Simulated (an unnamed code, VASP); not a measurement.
**Pt: VASP beside the unnamed code**

Contents of INCAR:

```
SYSTEM = Pt
PREC = Accurate
ENCUT = 520
EDIFF = 1E-6
ISMEAR = 0
SIGMA = 0.15
LREAL = .False.
LASPH = .True.
NELM = 60
ALGO = Normal
ISIF = 2
LWAVE = .False.
LCHARG = .False.
NBANDS = 11
```

File KPOINTS:

```
Automatic mesh
0
Gamma
  20 20 20
  0 0 0
```

File POSCAR:

```
Pt
1.0
    0.1946767288      2.1025086715      2.1025086715
    2.1025086715      0.1946767288      2.1025086715
    2.1025086715      2.1025086715      0.1946767288
Pt
1
Direct
    0.0000000000      0.0000000000      0.0000000000
```

Input for the unnamed code:

```yaml
crystal:
  lattice:
    - [0.1946767288, 2.1025086715, 2.1025086715]
    - [2.1025086715, 0.1946767288, 2.1025086715]
    - [2.1025086715, 2.1025086715, 0.1946767288]
  atoms:
    - { symbol: Pt, position: [0.0, 0.0, 0.0] }
basis:
  ecutwfc: 420
kpoints:
  mp_grid: { grid: [20, 20, 20] }
hamiltonian:
  xc: lda
  pseudopotentials: { kind: paw, paw: { folder: soft_1 } }
scf:
  occupations: { method: gaussian, width: 0.15 }
output:
  forces: true
  stress: true
  eigenvalues: true
```

Change from the starting cell: equal engineering shear yz, xz and xy +0.1000, equal normal strain along x, y and z +0.0300.

Alike in both runs: task single point; functional LDA; k mesh 20 × 20 × 20; occupations gaussian, width 0.15 eV; no spin polarisation.

|  | VASP | unnamed code |
| --- | --- | --- |
| version | VASP 6.6.1 | unnamed code |
| potentials or method | VASP PAW LDA potentials, release 64 (Pt), cutoff 520 eV | scalar-relativistic, plane waves, PAW |
| valence electrons in the cell | 10 | 18 |

|  | VASP | unnamed code | unnamed code less VASP |
| --- | --- | --- | --- |
| gap on the k mesh at the Fermi level (eV) | none | none | - |
| pressure (GPa) | -14.0 | -14.6 | -0.54 |
| traceless stress, the component that is largest in VASP (GPa) | -5.89 | -5.66 | +0.225 |

LDA's correlation is that of Perdew and Zunger in VASP and of Perdew and Wang (1992) in the unnamed code. A gap of «none» marks a metal or a gap that the smearing closes. VASP's potentials hold 10 valence electrons a cell and the unnamed code's 18, so a difference there can come from the potentials and not from the codes.

Neither program's run includes spin-orbit coupling.

How long it took:

|  | VASP | unnamed code |
| --- | --- | --- |
| wall time | not given | 5.6 s |
| run on | 1 core | 1 thread |
| processor | Intel Xeon Platinum 8259CL (Skylake/Cascade Lake) | Intel Xeon 6975P-C (Granite Rapids) |
| launch command | `mpirun -np 1 vasp_std > vasp.out` | `dft run input.yaml --threads 1 --pin off --max-ram 2048MiB --backend cpu --events-out ev --progress --plain --runs-dir out` |

Each run was timed once on a host shared with other jobs, which can slow it. A run may also have computed things that aren't shown. The unnamed code was a development build.
